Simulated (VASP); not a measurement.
# Sr (Fm-3m) in VASP: notebook

Aim: see how the results for Sr move with the level of theory and the settings. Levels: PBEsol, LDA, r2SCAN. Tasks: single point.

Program: VASP 6.6.1. These are calculated values, not measurements. Logs are shortened: lines on timing, memory, paths and dates and some standing lists are left out, and cuts for length are marked.

## (1) The cell of the first run

Symmetry: Fm-3m, No. 225, cubic system. Conventional cell: a = 5.939 Å, b = 5.939 Å, c = 5.939 Å, α = 90.00°, β = 90.00°, γ = 90.00°. Sr (site symmetry m-3m) has 12 Sr at 4.20 Å within 5.5 Å.

## (2) Single point, PBEsol (strained)

INCAR reads:

```
PREC = Accurate
ENCUT = 500
EDIFF = 1E-6
ISMEAR = 0
SIGMA = 0.05
LREAL = False
LASPH = True
NELM = 120
ALGO = Normal
ISIF = 2
LWAVE = False
LCHARG = False
GGA = PS
NBANDS = 11
GGA_COMPAT = False
```

KPOINTS reads:

```
Automatic mesh
0
Gamma
  10 10 10
```

POSCAR reads:

```
Sr
1.0
    0.0000000000      2.9696378350      2.9696378350
    2.9696378350      0.0000000000      2.9696378350
    2.9696378350      2.9696378350      0.0000000000
Sr
1
Direct
    0.0000000000      0.0000000000      0.0000000000
```

Potentials or basis: VASP PAW PBE potentials, release 64 (Sr_sv).

The run is started by

```bash
$ cat potpaw_PBE.64/Sr_sv/POTCAR > POTCAR
$ mpirun -np 1 vasp_std > vasp.out
```

OUTCAR:

```text
PREC = Accurate
   ENCUT = 500
   EDIFF = 1E-6
   ISMEAR = 0
   LREAL = False
   LASPH = True
   NELM = 120
   ISIF = 2
   GGA = PS

 ion  position               nearest neighbor table
   1  0.000  0.000  0.000-

  LATTYP: Found a face centered cubic cell.
 ALAT       =     5.9392756700

  Lattice vectors:

 A1 = (   0.0000000000,   2.9696378350,   2.9696378350)
 A2 = (   2.9696378350,   0.0000000000,   2.9696378350)
 A3 = (   2.9696378350,   2.9696378350,   0.0000000000)

Analysis of symmetry for initial positions (statically):
=====================================================================
 Subroutine PRICEL returns:
 Original cell was already a primitive cell.

 Routine SETGRP: Setting up the symmetry group for a
 face centered cubic supercell.

 Subroutine GETGRP returns: Found 48 space group operations
 (whereof 48 operations were pure point group operations)
 out of a pool of 48 trial point group operations.

The static configuration has the point symmetry O_h .

Analysis of symmetry for dynamics (positions and initial velocities):
=====================================================================
 Subroutine PRICEL returns:
 Original cell was already a primitive cell.

 Routine SETGRP: Setting up the symmetry group for a
 face centered cubic supercell.

 Subroutine GETGRP returns: Found 48 space group operations
 (whereof 48 operations were pure point group operations)
 out of a pool of 48 trial point group operations.

The dynamic configuration has the point symmetry O_h .

 Subroutine INISYM returns: Found 48 space group operations
 (whereof 48 operations are pure point group operations),
 and found     1 'primitive' translations

----------------------------------------------------------------------------------------

                                     Primitive cell

  volume of cell :      52.3770

  direct lattice vectors                    reciprocal lattice vectors
     0.000000000  2.969637835  2.969637835    -0.168370700  0.168370700  0.168370700
     2.969637835  0.000000000  2.969637835     0.168370700 -0.168370700  0.168370700
     2.969637835  2.969637835  0.000000000     0.168370700  0.168370700 -0.168370700

  length of vectors
     4.199702102  4.199702102  4.199702102     0.291626606  0.291626606  0.291626606

  position of ions in fractional coordinates (direct lattice)
     0.000000000  0.000000000  0.000000000

  ion indices of the primitive-cell ions
   primitive index   ion index
                 1           1

----------------------------------------------------------------------------------------

 KPOINTS: Automatic mesh

Automatic generation of k-mesh.
 Grid dimensions read from file:
 generate k-points for:   10   10   10

 Generating k-lattice:

  Cartesian coordinates                     Fractional coordinates (reciprocal lattice)
    -0.016837070  0.016837070  0.016837070     0.100000000  0.000000000  0.000000000
     0.016837070 -0.016837070  0.016837070     0.000000000  0.100000000  0.000000000
     0.016837070  0.016837070 -0.016837070     0.000000000  0.000000000  0.100000000

  Length of vectors
     0.029162661  0.029162661  0.029162661

  Shift w.r.t. Gamma in fractional coordinates (k-lattice)
     0.000000000  0.000000000  0.000000000

 Subroutine IBZKPT returns following result:
 ===========================================

 Found     47 irreducible k-points:

 Following reciprocal coordinates:
            Coordinates               Weight
  0.000000  0.000000  0.000000      1.000000
  0.100000  0.000000  0.000000      8.000000
  0.200000  0.000000  0.000000      8.000000
  0.300000  0.000000  0.000000      8.000000
  0.400000  0.000000  0.000000      8.000000
  0.500000  0.000000  0.000000      4.000000
[... 16 lines left out ...]
  0.300000  0.300000  0.000000      6.000000
  0.400000  0.300000  0.000000     24.000000
 [... further k-points ...]
   k-points           NKPTS =     47   k-points in BZ     NKDIM =     47   number of bands    NBANDS=     11
   number of dos      NEDOS =    301   number of ions     NIONS =      1
   total plane-waves  NPLWV =  32768
   dimension x,y,z NGX =    32 NGY =   32 NGZ =   32
   dimension x,y,z NGXF=    64 NGYF=   64 NGZF=   64
   ions per type =               1
   NGX,Y,Z   is equivalent  to a cutoff of  12.67, 12.67, 12.67 a.u.
   NGXF,Y,Z  is equivalent  to a cutoff of  25.33, 25.33, 25.33 a.u.
 SYSTEM =  unknown system
   PREC   = accura    normal or accurate (medium, high low for compatibility)
   ISTART =      0    job   : 0-new  1-cont  2-samecut
   ICHARG =      2    charge: 1-file 2-atom 10-const
   ISPIN  =      1    spin polarized calculation?
   LNONCOLLINEAR =      F non collinear calculations
   LSORBIT =      F    spin-orbit coupling
   LASPH  =      T    aspherical Exc in radial PAW
   ENCUT  =  500.0 eV  36.75 Ry    6.06 a.u.   7.66  7.66  7.66*2*pi/ulx,y,z
   NELM   =    120;   NELMIN=  2; NELMDL= -5     # of ELM steps
   EDIFF  = 0.1E-05   stopping-criterion for ELM
   LREAL  =      F    real-space projection
   EDIFFG = 0.1E-04   stopping-criterion for IOM
   NSW    =      0    number of steps for IOM
   IBRION =     -1    ionic relax: 0-MD 1-quasi-New 2-CG
   NFREE  =      0    steps in history (QN), initial steepest desc. (CG)
   ISIF   =      2    stress and relaxation
   ISYM   =      2    0-nonsym 1-usesym 2-fastsym
   POTIM  = 0.5000    time-step for ionic-motion
   TEBEG  =    0.0;   TEEND  =   0.0 temperature during run
   PSTRESS=    0.0 pullay stress
   NELECT =      10.0000    total number of electrons
   NUPDOWN=      -1.0000    fix difference up-down
   EMIN   =  10.00;   EMAX   =-10.00  energy-range for DOS
   EFERMI =   0.00;   METHOD = LEGACY
   ISMEAR =     0;   SIGMA  =   0.05  broadening in eV -4-tet -1-fermi 0-gaus
   EFERMI_NEDOS =   21; number of points for ismear=-14 and -15
   IALGO  =     38    algorithm
   IMIX   =      4    mixing-type and parameters
     AMIX     =   0.40;   BMIX     =  1.00
     AMIX_MAG =   1.60;   BMIX_MAG =  1.00
  volume/ion in A,a.u.               =      52.38       353.46
  Fermi-wavevector in a.u.,A,eV,Ry     =   0.942674  1.781395 12.090593  0.888634
  Thomas-Fermi vector in A             =   2.070306
   LORBIT       =      0    0 simple, 1 ext, 2 COOP (PROOUT), +10 PAW based schemes
   GGA     = PS    functional components
   LHFCALC =     F    Hartree Fock is set to
   AEXX    =    0.0000 exact exchange contribution
   IVDW    =     0    specifies the selected vdW correction
   LEPSILON=     F    determine dielectric tensor
   LRPA    =     F    only Hartree local field effects (RPA)
 non-spin polarized calculation
 Gauss-broadening in eV      SIGMA  =   0.05
  energy-cutoff  :      500.00
  volume of cell :       52.38
 maximum number of plane-waves:      1363
   NGX = 15   NGY = 15   NGZ = 15

 number of electron      10.0000000 magnetization

 Free energy of the ion-electron system (eV)
  ---------------------------------------------------
  ext. energy  EPLUGINS =         0.00000000
  ---------------------------------------------------
  free energy    TOTEN  =        -1.83956008 eV

  energy without entropy =       -1.83732629  energy(sigma->0) =       -1.83844319

 E-fermi :   1.6896     XC(G=0):  -7.5835

 val. band max:        1.6689588843   @ k =  -0.4000   0.3000   0.0000
 cond. band min:       1.6933666706   @ k =  -0.3000   0.4000   0.2000
 fundamental gap:      0.0244077863
 Fermi energy:         1.6895637076

 k-point     1 :       0.0000    0.0000    0.0000
  band No.  band energies     occupation
      1     -34.7769      2.00000
      2     -16.6689      2.00000
      3     -16.6689      2.00000
      4     -16.6689      2.00000
      5      -2.0711      2.00000
      6       4.0475      0.00000
      7       4.0475      0.00000
      8       4.0475      0.00000
      9       5.6024      0.00000
     10       5.6024      0.00000
     11       8.9277      0.00000

 k-point     2 :       0.1000    0.0000    0.0000
  band No.  band energies     occupation
      1     -34.7752      2.00000
      2     -16.6922      2.00000
      3     -16.6720      2.00000
      4     -16.6720      2.00000
      5      -1.9023      2.00000
      6       3.7925      0.00000
      7       4.1255      0.00000
      8       4.1255      0.00000
      9       5.4992      0.00000
     10       5.4992      0.00000
     11       9.3504      0.00000

 k-point     3 :       0.2000    0.0000    0.0000
  band No.  band energies     occupation
      1     -34.7707      2.00000
      2     -16.7525      2.00000
      3     -16.6800      2.00000
      4     -16.6800      2.00000
      5      -1.4215      2.00000
      6       3.2378      0.00000
      7       4.2333      0.00000
      8       4.2333      0.00000
      9       5.4273      0.00000
     10       5.4273      0.00000
     11       9.1172      0.00000

 k-point     4 :       0.3000    0.0000    0.0000
  band No.  band energies     occupation
      1     -34.7652      2.00000
      2     -16.8255      2.00000
      3     -16.6900      2.00000
      4     -16.6900      2.00000
      5      -0.7101      2.00000
      6       2.6440      0.00000
      7       4.1306      0.00000
      8       4.1306      0.00000
      9       5.7754      0.00000
     10       5.7754      0.00000
     11       8.2995      0.00000
[... 239 lines left out ...]
 k-point    22 :      -0.2000    0.2000    0.0000
  band No.  band energies     occupation
      1     -34.7633      2.00000
      2     -16.8140      2.00000
      3     -16.7347      2.00000
      4     -16.6889      2.00000
      5      -0.4486      2.00000
      6       2.7244      0.00000
      7       3.4794      0.00000
      8       4.6123      0.00000
      9       4.9344      0.00000
     10       6.5307      0.00000
     11       8.8104      0.00000

 k-point    23 :       0.3000    0.3000    0.0000
  band No.  band energies     occupation
      1     -34.7614      2.00000
      2     -16.8182      2.00000
      3     -16.7251      2.00000
      4     -16.7251      2.00000
      5      -0.2901      2.00000
      6       2.4828      0.00000
      7       3.4033      0.00000
      8       5.1076      0.00000
      9       5.1076      0.00000
     10       6.2786      0.00000
     11       9.9588      0.00000

 k-point    24 :       0.4000    0.3000    0.0000
  band No.  band energies     occupation
      1     -34.7579      2.00000
      2     -16.8493      2.00000
      3     -16.7422      2.00000
      4     -16.7348      2.00000
      5       0.2796      2.00000
      6       2.2586      0.00000
      7       3.0324      0.00000
      8       5.2582      0.00000
      9       5.6296      0.00000
     10       6.6162      0.00000
     11       8.3948      0.00000

 [... further k-points ...]
[... 5 lines left out ...]
  --------------------------------------------------------------------------------------
  -------------------------------------------------------------------------------------
  Total       -0.0500936     -0.0500936     -0.0500936      0.0000000     -0.0000000      0.0000000
  in kB       -1.5323314     -1.5323314     -1.5323314      0.0000000     -0.0000000      0.0000000
  external PRESSURE =      -1.5323314 kB  Pullay stress =       0.0000000 kB

 VOLUME and BASIS-vectors are now :
 -----------------------------------------------------------------------------
  energy-cutoff  :      500.00
  volume of cell :       52.38
      direct lattice vectors                 reciprocal lattice vectors
     0.000000000  2.969637835  2.969637835    -0.168370700  0.168370700  0.168370700
     2.969637835  0.000000000  2.969637835     0.168370700 -0.168370700  0.168370700
     2.969637835  2.969637835  0.000000000     0.168370700  0.168370700 -0.168370700

 POSITION                                       TOTAL-FORCE (eV/Angst)
 -----------------------------------------------------------------------------------
      0.00000      0.00000      0.00000         0.000000      0.000000     -0.000000
 -----------------------------------------------------------------------------------
    total drift:                                0.000000      0.000000     -0.000000

  FREE ENERGIE OF THE ION-ELECTRON SYSTEM (eV)
  ---------------------------------------------------
  free  energy   TOTEN  =        -1.8395600787 eV

  energy  without entropy=       -1.8373262939  energy(sigma->0) =       -1.83844319
```

Wall time 20 s (1 thread of Intel Xeon Platinum 8259CL at 2.50GHz (Skylake/Cascade Lake), shared host); peak memory 0.18 GiB.

Results:

```yaml
Free_energy: -1.8396 eV
Pressure: -0.2 GPa
Band_gap_on_the_k_mesh: zero (bands 5 and 6 overlap by 0.02 eV)
```

Levels at points of the mesh, in eV from the Fermi level:
```tsv
k point	band 1	band 2	band 3	band 4	band 5	band 6	band 7	band 8	band 9	band 10
(0.00, 0.00, 0.00)	-36.47	-18.36	-18.36	-18.36	-3.76	2.36	2.36	2.36	3.91	3.91
(0.50, 0.00, 0.00)	-36.45	-18.59	-18.39	-18.39	-1.19	0.11	2.19	2.19	5.02	5.02
(0.50, 0.50, 0.00)	-36.44	-18.58	-18.44	-18.44	-0.73	0.27	1.14	5.03	5.35	5.36
```

Caveat: the cell differs from its parent crystal (strained); the PAW data sets were made with another functional, which shifts forces and pressure a little.

## (3) Single point, LDA (strained)

INCAR reads:

```
ALGO = Normal
EDIFF = 1E-6
ENCUT = 500
GGA_COMPAT = False
ISIF = 2
ISMEAR = 0
LASPH = True
LCHARG = True
LELF = True
LREAL = False
LVHAR = True
LWAVE = False
NBANDS = 11
NELM = 120
PREC = Accurate
SIGMA = 0.05
```

KPOINTS reads:

```
k-points
0
Gamma
  10 10 10
```

POSCAR reads:

```
Sr
1.0
    0.0000000000      3.0674189640      3.0674189640
    3.0674189640      0.0000000000      3.0674189640
    3.0674189640      3.0674189640      0.0000000000
Sr
1
Direct
    0.0000000000      0.0000000000      0.0000000000
```

Potentials or basis: VASP PAW LDA potentials, release 64 (Sr_sv).

The run is started by

```bash
$ cat potpaw_LDA.64/Sr_sv/POTCAR > POTCAR
$ mpirun -np 1 vasp_std > vasp.out
```

Run time: 20 s. Hardware: 1 thread of Intel Xeon Platinum 8259CL at 2.50GHz (Skylake/Cascade Lake), shared host; peak memory 0.16 GiB.

The run converged. Its results:

* Free energy: -1.8383 eV
* Pressure: -1.8 GPa
* Band gap on the k mesh: zero (bands 5 and 6 overlap by 0.05 eV)

Levels at points of the mesh, in eV from the Fermi level:
```tsv
k point	band 2	band 3	band 4	band 5	band 6	band 7	band 8	band 9
(0.00, 0.00, 0.00)	-18.58	-18.58	-18.58	-3.62	2.15	2.15	2.15	3.53
(0.50, 0.00, 0.00)	-18.75	-18.60	-18.60	-1.18	0.04	2.02	2.02	4.51
(0.50, 0.50, 0.00)	-18.74	-18.64	-18.64	-0.65	0.29	0.96	4.52	4.79
```

Caveat: the cell differs from its parent crystal (strained).

## (4) Single point, r2SCAN (strained)

POSCAR reads:

```
Sr
1.0
    0.0000000000      3.0784322710      3.0784322710
    3.0784322710      0.0000000000      3.0784322710
    3.0784322710      3.0784322710      0.0000000000
Sr
1
Direct
    0.0000000000      0.0000000000      0.0000000000
```

INCAR.step1 reads:

```
SYSTEM = Sr
ALGO = Normal
EDIFF = 1E-5
ENCUT = 550
GGA = PE
GGA_COMPAT = .FALSE.
ISMEAR = 0
LASPH = .TRUE.
LCHARG = .FALSE.
LREAL = .FALSE.
LWAVE = .TRUE.
NBANDS = 11
NELM = 120
PREC = Accurate
SIGMA = 0.05
```

INCAR.step2 reads:

```
SYSTEM = Sr
ALGO = Normal
EDIFF = 1E-6
ENCUT = 550
GGA_COMPAT = .FALSE.
ISIF = 2
ISMEAR = 0
ISTART = 1
LASPH = .TRUE.
LCHARG = .TRUE.
LELF = .TRUE.
LMIXTAU = .TRUE.
LREAL = .FALSE.
LVHAR = .TRUE.
LWAVE = .FALSE.
METAGGA = R2SCAN
NBANDS = 11
NELM = 120
PREC = Accurate
SIGMA = 0.05
```

KPOINTS reads:

```
k-points
0
G
  10 10 10
  0 0 0
```

Potentials or basis: VASP PAW PBE potentials, release 64 (Sr_sv).

The run is started by

```bash
$ cat potpaw_PBE.64/Sr_sv/POTCAR > POTCAR
$ cp INCAR.step1 INCAR
$ mpirun -np 1 vasp_std > vasp.out
$ cp INCAR.step2 INCAR
$ mpirun -np 1 vasp_std > vasp.out
```

OUTCAR:

```text
SYSTEM = Sr
   EDIFF = 1E-6
   ENCUT = 550
   ISIF = 2
   ISMEAR = 0
   ISTART = 1
   LASPH = .TRUE.
   LREAL = .FALSE.
   METAGGA = R2SCAN
   NELM = 120
   PREC = Accurate

 ion  position               nearest neighbor table
   1  0.000  0.000  0.000-

  LATTYP: Found a face centered cubic cell.
 ALAT       =     6.1568645420

  Lattice vectors:

 A1 = (   0.0000000000,   3.0784322710,   3.0784322710)
 A2 = (   3.0784322710,   0.0000000000,   3.0784322710)
 A3 = (   3.0784322710,   3.0784322710,   0.0000000000)

Analysis of symmetry for initial positions (statically):
=====================================================================
 Subroutine PRICEL returns:
 Original cell was already a primitive cell.

 Routine SETGRP: Setting up the symmetry group for a
 face centered cubic supercell.

 Subroutine GETGRP returns: Found 48 space group operations
 (whereof 48 operations were pure point group operations)
 out of a pool of 48 trial point group operations.

The static configuration has the point symmetry O_h .

Analysis of symmetry for dynamics (positions and initial velocities):
[... 157 lines left out ...]

 E-fermi :   1.4163     XC(G=0):  -7.6059

 val. band max:        1.4047721185   @ k =  -0.3000   0.4000   0.1000
 cond. band min:       1.4518004395   @ k =  -0.3000   0.5000   0.2000
 fundamental gap:      0.0470283210
 Fermi energy:         1.4163430215

 k-point     1 :       0.0000    0.0000    0.0000
  band No.  band energies     occupation
      1     -36.7449      2.00000
      2     -18.0109      2.00000
      3     -18.0109      2.00000
      4     -18.0109      2.00000
      5      -2.3384      2.00000
      6       4.0369      0.00000
      7       4.0369      0.00000
      8       4.0369      0.00000
      9       5.4925      0.00000
     10       5.4925      0.00000
     11       8.7494      0.00000
[... 309 lines left out ...]
 k-point    24 :       0.4000    0.3000    0.0000
  band No.  band energies     occupation
      1     -36.7327      2.00000
      2     -18.1370      2.00000
      3     -18.0622      2.00000
      4     -18.0570      2.00000
      5      -0.0203      2.00000
      6       2.2178      0.00000
      7       2.8722      0.00000
      8       5.1077      0.00000
      9       5.4363      0.00000
     10       6.4135      0.00000
     11       8.0712      0.00000

 [... further k-points ...]
[... 5 lines left out ...]
  --------------------------------------------------------------------------------------
  -------------------------------------------------------------------------------------
  Total       -0.0947730     -0.0947730     -0.0947730      0.0000000     -0.0000000      0.0000000
  in kB       -2.6024134     -2.6024134     -2.6024134      0.0000000     -0.0000000      0.0000000
  external PRESSURE =      -2.6024134 kB  Pullay stress =       0.0000000 kB

 VOLUME and BASIS-vectors are now :
 -----------------------------------------------------------------------------
  energy-cutoff  :      550.00
  volume of cell :       58.35
      direct lattice vectors                 reciprocal lattice vectors
     0.000000000  3.078432271  3.078432271    -0.162420335  0.162420335  0.162420335
     3.078432271  0.000000000  3.078432271     0.162420335 -0.162420335  0.162420335
     3.078432271  3.078432271  0.000000000     0.162420335  0.162420335 -0.162420335

 POSITION                                       TOTAL-FORCE (eV/Angst)
 -----------------------------------------------------------------------------------
      0.00000      0.00000      0.00000         0.000000      0.000000      0.000000
 -----------------------------------------------------------------------------------
    total drift:                               -0.000000      0.000000      0.000000

  FREE ENERGIE OF THE ION-ELECTRON SYSTEM (eV)
  ---------------------------------------------------
  free  energy   TOTEN  =       -15.0985769982 eV

  energy  without entropy=      -15.0962258608  energy(sigma->0) =      -15.09740143
```

Wall time 2.2 min (1 thread of Intel Xeon Platinum 8259CL at 2.50GHz (Skylake/Cascade Lake), shared host); peak memory 0.22 GiB.

Results:

- Free energy: -15.0986 eV
- Pressure: -0.3 GPa
- Band gap on the k mesh: zero (bands 5 and 6 overlap by 0.17 eV)

Caveat: the cell differs from its parent crystal (strained); the PAW data sets were made with another functional, which shifts forces and pressure a little.

## (5) The runs side by side

| level | potentials or basis | cell | cutoff (eV) | gap on the mesh (eV) | pressure (GPa) |
| --- | --- | --- | --- | --- | --- |
| PBEsol | VASP PAW PBE potentials, release 64 (Sr_sv) | a = 4.200 Å, angles 60.0°, 1 atom | 500 | none | -0.2 |
| LDA | VASP PAW LDA potentials, release 64 (Sr_sv) | a = 4.338 Å, angles 60.0°, 1 atom | 500 | none | -1.8 |
| r2SCAN | VASP PAW PBE potentials, release 64 (Sr_sv) | a = 4.354 Å, angles 60.0°, 1 atom | 550 | none | -0.3 |

Alike in all rows: task single point; no spin polarisation; k mesh 10 × 10 × 10; smearing gaussian 0.05 eV.

Caveats: the PAW data sets were made with another functional, which shifts forces and pressure a little (at least some runs).

Absolute energies hang on the potentials; compare differences alone.

The gap in the log of VASP goes by the Fermi energy; the results here count the filled bands.